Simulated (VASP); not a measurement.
Runs of VASP 6.6.1 on InAs. The structure is that of space group F-43m (No. 216), or close to it. The cells are those of the table. 

```csv
task,level,cell,cutoff (eV),gap on the mesh (eV),pressure (GPa)
single point,r2SCAN,"a = 4.277 Å, angles 60.0°, 2 atoms",550,0.25,1.9
single point,PBEsol,"a = 4.277 Å, angles 60.0°, 2 atoms",500,none,(a)
electric field gradients,r2SCAN,"a = 4.333 Å, angles 60.0°, 2 atoms",440,0.03,-0.5
single point,r2SCAN,"a = 4.333 Å, angles 60.0°, 2 atoms",550,0.03,-0.5
```

Alike in all rows: potentials or basis VASP PAW PBE potentials, release 64 (In_d, As); no spin polarisation; k mesh 10 × 10 × 10; smearing fermi-dirac 0.08 eV.

Q: Fill in the values left out.

A: (a) 1.2.

Caveats: semilocal functionals underestimate gaps, and a narrow one can read as zero; the PAW data sets were made with another functional, which shifts forces and pressure a little; spin-orbit coupling is left out, which moves the levels of the heavy elements; the smearing spreads over this small gap (at least some runs).

A k mesh can miss the band edges, and the runs leave out spin-orbit coupling on As, In.

A gap of «none» marks levels without a gap at the run's occupations.

Run times: 4 timed runs behind this (inputs of 2 atoms) took 23 s to 2.3 min of wall time each, on one MPI rank of Intel Xeon Platinum 8488C (Sapphire Rapids). Of these: PBEsol single point, 23 s; r2SCAN single point (2 runs), 2 to 2.3 min each. Launch command: `mpirun -np 1 vasp_std > vasp.out`. This isn't a like-for-like benchmark. The hosts were shared with other jobs, which can slow a run.
